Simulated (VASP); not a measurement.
# Te2Pt in VASP: a series of runs, part 2 of 2

VASP 6.6.1.

### Step 4. Single point, PBE+D3(BJ)

This run uses another cell than the first one.

Input file INCAR:

```
SYSTEM = Te2Pt
PREC = Accurate
ENCUT = 400
EDIFF = 1E-6
ISMEAR = 0
SIGMA = 0.02
LREAL = .FALSE.
LASPH = .TRUE.
NELM = 120
ALGO = Normal
ISIF = 2
LWAVE = .FALSE.
LCHARG = .TRUE.
LDIPOL = .TRUE.
IDIPOL = 3
DIPOL = 0.5 0.5 0.500
GGA = PE
IVDW = 12
LELF = .TRUE.
LVHAR = .TRUE.
LVACPOTAV = .TRUE.
NBANDS = 18
GGA_COMPAT = .FALSE.
NELMDL = -8
```

Input file KPOINTS:

```
Automatic mesh
0
G
  9 9 1
  0 0 0
```

Input file POSCAR:

```
Te2Pt
1.0
    4.0270000000      0.0000000000      0.0000000000
   -2.0135000000      3.4874843010      0.0000000000
    0.0000000000      0.0000000000     31.4383923286
Te Pt
2 1
Direct
    0.6666666667      0.3333333333      0.4536553910
    0.3333333333      0.6666666667      0.5463446090
    0.0000000000      0.0000000000      0.5000000000
```

Potentials or basis: VASP PAW PBE potentials, release 64 (Te, Pt).

Started as:

```console
> cat potpaw_PBE.64/Te/POTCAR potpaw_PBE.64/Pt/POTCAR > POTCAR
> mpirun -np 1 vasp_std > vasp.out
```

OUTCAR:

```text
SYSTEM = Te2Pt
   PREC = Accurate
   ENCUT = 400
   EDIFF = 1E-6
   ISMEAR = 0
   LREAL = .FALSE.
   LASPH = .TRUE.
   NELM = 120
   ISIF = 2
   GGA = PE
   IVDW = 12
   NELMDL = -8
 IVDW          = 12

 ion  position               nearest neighbor table
   1  0.667  0.333  0.454-   3 2.74   3 2.74   3 2.74
   2  0.333  0.667  0.546-   3 2.74   3 2.74   3 2.74
   3  0.000  0.000  0.500-   1 2.74   2 2.74   2 2.74   1 2.74   1 2.74   2 2.74

  LATTYP: Found a hexagonal cell.
 ALAT       =     4.0270000000
 C/A-ratio  =     7.8069014970

  Lattice vectors:

 A1 = (   4.0270000000,   0.0000000000,   0.0000000000)
 A2 = (  -2.0135000000,   3.4874843010,   0.0000000000)
 A3 = (   0.0000000000,   0.0000000000,  31.4383923286)

Analysis of symmetry for initial positions (statically):
=====================================================================
 Subroutine PRICEL returns:
 Original cell was already a primitive cell.

 Routine SETGRP: Setting up the symmetry group for a
 hexagonal supercell.

 Subroutine GETGRP returns: Found 12 space group operations
 (whereof 12 operations were pure point group operations)
 out of a pool of 24 trial point group operations.

The static configuration has the point symmetry D_3d.

Analysis of symmetry for dynamics (positions and initial velocities):
=====================================================================
 Subroutine PRICEL returns:
 Original cell was already a primitive cell.

 Routine SETGRP: Setting up the symmetry group for a
 hexagonal supercell.

 Subroutine GETGRP returns: Found 12 space group operations
 (whereof 12 operations were pure point group operations)
 out of a pool of 24 trial point group operations.

The dynamic configuration has the point symmetry D_3d.

 Subroutine INISYM returns: Found 12 space group operations
 (whereof 12 operations are pure point group operations),
 and found     1 'primitive' translations

----------------------------------------------------------------------------------------

                                     Primitive cell

  volume of cell :     441.5239

  direct lattice vectors                    reciprocal lattice vectors
     4.027000000  0.000000000  0.000000000     0.248323814  0.143369821  0.000000000
    -2.013500000  3.487484301  0.000000000     0.000000000  0.286739642  0.000000000
     0.000000000  0.000000000 31.438392329     0.000000000  0.000000000  0.031808242

  length of vectors
     4.027000000  4.027000000 31.438392329     0.286739642  0.286739642  0.031808242

  position of ions in fractional coordinates (direct lattice)
     0.666666667  0.333333333  0.453655391
     0.333333333  0.666666667  0.546344609
     0.000000000  0.000000000  0.500000000

  ion indices of the primitive-cell ions
   primitive index   ion index
                 1           1
                 2           2
                 3           3

----------------------------------------------------------------------------------------

 KPOINTS: Automatic mesh

Automatic generation of k-mesh.
[... 27 lines left out ...]
  0.444444 -0.000000  0.000000      6.000000
  0.111111  0.111111  0.000000      6.000000
  0.222222  0.111111  0.000000     12.000000
  0.333333  0.111111  0.000000     12.000000
  0.444444  0.111111  0.000000      6.000000
  0.222222  0.222222  0.000000      6.000000
  0.333333  0.222222  0.000000     12.000000
  0.333333  0.333333  0.000000      2.000000
   k-points           NKPTS =     12   k-points in BZ     NKDIM =     12   number of bands    NBANDS=     18
   number of dos      NEDOS =    301   number of ions     NIONS =      3
   total plane-waves  NPLWV = 164640
   dimension x,y,z NGX =    28 NGY =   28 NGZ =  210
   dimension x,y,z NGXF=    56 NGYF=   56 NGZF=  420
   ions per type =               2   1
   NGX,Y,Z   is equivalent  to a cutoff of  11.56, 11.56, 11.10 a.u.
   NGXF,Y,Z  is equivalent  to a cutoff of  23.12, 23.12, 22.21 a.u.
 SYSTEM =  Te2Pt
   PREC   = accura    normal or accurate (medium, high low for compatibility)
   ISTART =      0    job   : 0-new  1-cont  2-samecut
   ICHARG =      2    charge: 1-file 2-atom 10-const
   ISPIN  =      1    spin polarized calculation?
   LNONCOLLINEAR =      F non collinear calculations
   LSORBIT =      F    spin-orbit coupling
   LASPH  =      T    aspherical Exc in radial PAW
   ENCUT  =  400.0 eV  29.40 Ry    5.42 a.u.   6.57  6.57 51.27*2*pi/ulx,y,z
   NELM   =    120;   NELMIN=  2; NELMDL= -8     # of ELM steps
   EDIFF  = 0.1E-05   stopping-criterion for ELM
   LREAL  =      F    real-space projection
   EDIFFG = 0.1E-04   stopping-criterion for IOM
   NSW    =      0    number of steps for IOM
   IBRION =     -1    ionic relax: 0-MD 1-quasi-New 2-CG
   NFREE  =      0    steps in history (QN), initial steepest desc. (CG)
   ISIF   =      2    stress and relaxation
   ISYM   =      2    0-nonsym 1-usesym 2-fastsym
   POTIM  = 0.5000    time-step for ionic-motion
   TEBEG  =    0.0;   TEEND  =   0.0 temperature during run
   PSTRESS=    0.0 pullay stress
   NELECT =      22.0000    total number of electrons
   NUPDOWN=      -1.0000    fix difference up-down
   EMIN   =  10.00;   EMAX   =-10.00  energy-range for DOS
   EFERMI =   0.00;   METHOD = LEGACY
   ISMEAR =     0;   SIGMA  =   0.02  broadening in eV -4-tet -1-fermi 0-gaus
   EFERMI_NEDOS =   21; number of points for ismear=-14 and -15
   IALGO  =     38    algorithm
   IMIX   =      4    mixing-type and parameters
     AMIX     =   0.40;   BMIX     =  1.00
     AMIX_MAG =   1.60;   BMIX_MAG =  1.00
  volume/ion in A,a.u.               =     147.17       993.18
  Fermi-wavevector in a.u.,A,eV,Ry     =   0.602418  1.138404  4.937649  0.362907
  Thomas-Fermi vector in A             =   1.655018
   LORBIT       =      0    0 simple, 1 ext, 2 COOP (PROOUT), +10 PAW based schemes
   GGA     = PE    functional components
   LHFCALC =     F    Hartree Fock is set to
   AEXX    =    0.0000 exact exchange contribution
   IVDW    =    12    specifies the selected vdW correction
   LEPSILON=     F    determine dielectric tensor
   LRPA    =     F    only Hartree local field effects (RPA)
 non-spin polarized calculation
 Gauss-broadening in eV      SIGMA  =   0.02
  energy-cutoff  :      400.00
  volume of cell :      441.52
 maximum number of plane-waves:      8095
 NGX is ok and might be reduce to    28

 number of electron      22.0000005 magnetization

 dipolmoment           0.000000      0.000000     -0.000000 electrons x Angstroem

 Free energy of the ion-electron system (eV)
  ---------------------------------------------------
  ext. energy  EPLUGINS =         0.00000000
  ---------------------------------------------------
  free energy    TOTEN  =       -13.43688400 eV

  energy without entropy =      -13.43688400  energy(sigma->0) =      -13.43688400

 E-fermi :  -2.4511     XC(G=0):  -2.2649

 val. band max:       -2.5378461868   @ k =   0.0000   0.0000   0.0000
 cond. band min:      -1.9337207022   @ k =   0.2222   0.2222   0.0000
 fundamental gap:      0.6041254846
 Fermi energy:        -2.4510686401

 k-point     1 :       0.0000    0.0000    0.0000
  band No.  band energies     occupation
      1     -15.0983      2.00000
      2     -13.4398      2.00000
      3      -7.5077      2.00000
      4      -7.2932      2.00000
      5      -7.2932      2.00000
      6      -5.7076      2.00000
[... 229 lines left out ...]
      5      -7.2612      2.00000
      6      -6.1031      2.00000
[... 10 lines left out ...]
     17       4.5161      0.00000
     18       4.8841      0.00000

------------------------ aborting loop because EDIFF is reached ----------------------------------------

 vacuum level on the upper side and lower side of the slab       (xc-potential included)        -0.136        -0.136

 Edisp (eV)   -0.99995

 E8    (eV) :    -0.4885

  FORCE on cell =-STRESS in cart. coord.  units (eV):
  Direction    XX          YY          ZZ          XY          YZ          ZX
  --------------------------------------------------------------------------------------
  -------------------------------------------------------------------------------------
  Total      -2.56827    -2.56827    -2.27802     0.00000    -0.00000     0.00000
  in kB      -9.31958    -9.31958    -8.26637     0.00000    -0.00000     0.00000
  external pressure =       -8.97 kB  Pullay stress =        0.00 kB

 VOLUME and BASIS-vectors are now :
 -----------------------------------------------------------------------------
  energy-cutoff  :      400.00
  volume of cell :      441.52
      direct lattice vectors                 reciprocal lattice vectors
     4.027000000  0.000000000  0.000000000     0.248323814  0.143369821  0.000000000
    -2.013500000  3.487484301  0.000000000     0.000000000  0.286739642  0.000000000
     0.000000000  0.000000000 31.438392329     0.000000000  0.000000000  0.031808242

 POSITION                                       TOTAL-FORCE (eV/Angst)
 -----------------------------------------------------------------------------------
      2.01350      1.16249     14.26220         0.000000     -0.000000      0.774732
     -0.00000      2.32499     17.17620         0.000000      0.000000     -0.774732
      0.00000      0.00000     15.71920        -0.000000      0.000000      0.000000
 -----------------------------------------------------------------------------------
    total drift:                               -0.000000      0.000000      0.000000

  FREE ENERGIE OF THE ION-ELECTRON SYSTEM (eV)
  ---------------------------------------------------
  free  energy   TOTEN  =       -14.4368335413 eV

  energy  without entropy=      -14.4368335413  energy(sigma->0) =      -14.43683354

 vacuum level on the upper side and lower side of the slab         2.141         2.141
```

OSZICAR:

```text
N       E                     dE             d eps       ncg     rms          rms(c)
DAV:   1     0.144951203143E+03    0.14495E+03   -0.53988E+03   432   0.664E+02
DAV:   2     0.267216904530E+01   -0.14228E+03   -0.13475E+03   722   0.129E+02
DAV:   3    -0.136668900606E+02   -0.16339E+02   -0.16197E+02   572   0.547E+01
[... 17 lines left out ...]
DAV:  21    -0.134368683564E+02   -0.11730E-04   -0.39505E-07   442   0.362E-03    0.217E-03
DAV:  22    -0.134368786817E+02   -0.10325E-04   -0.33152E-07   406   0.150E-03    0.131E-03
DAV:  23    -0.134368814770E+02   -0.27953E-05   -0.52380E-08   454   0.138E-03    0.491E-04
DAV:  24    -0.134368834896E+02   -0.20126E-05   -0.45825E-08   408   0.760E-04    0.622E-04
DAV:  25    -0.134368840000E+02   -0.51044E-06   -0.62768E-09   450   0.253E-04
   1 F= -.14436834E+02 E0= -.14436834E+02  d E =-.185795E-11
```

It took 1.9 min on 1 thread of Intel Xeon 8481C, shared host; peak memory 0.45 GiB.

Results:

```
Free energy                            : -14.4368 eV
Largest force                          : 0.775 eV/Å
Band gap on the k mesh                 : 0.60 eV (least direct gap 1.13 eV)
Dispersion energy per atom             : -0.333 eV
Ionisation potential of the upper face : 4.68 eV
```

Forces on the atoms (eV/Å):
```
Te   0.000  0.000  0.775
Te   0.000  0.000 -0.775
Pt   0.000  0.000  0.000
```

Caveat: spin-orbit coupling is left out, which moves the levels of the heavy elements.

### Step 5. Summary

| cell | gap on the mesh (eV) | largest force (eV/Å) |
| --- | --- | --- |
| a = 4.133, b = 4.133, c = 31.438 Å, angles 90.0, 90.0, 120.0°, 3 atoms, atomic positions A | 0.62 | 1.35 |
| a = 3.974, b = 3.974, c = 31.438 Å, angles 90.0, 90.0, 120.0°, 3 atoms, atomic positions B | 0.52 | 0.53 |
| a = 4.027, b = 4.027, c = 31.438 Å, angles 90.0, 90.0, 120.0°, 3 atoms, atomic positions B | 0.60 | 0.77 |

Alike in all rows: task single point; level PBE+D3(BJ); potentials or basis VASP PAW PBE potentials, release 64 (Te, Pt); no spin polarisation; k mesh 9 × 9 × 1; cutoff (eV) 400; smearing gaussian 0.02 eV.

Caveats: spin-orbit coupling is left out, which moves the levels of the heavy elements.

Absolute energies hang on the potentials; compare differences alone.
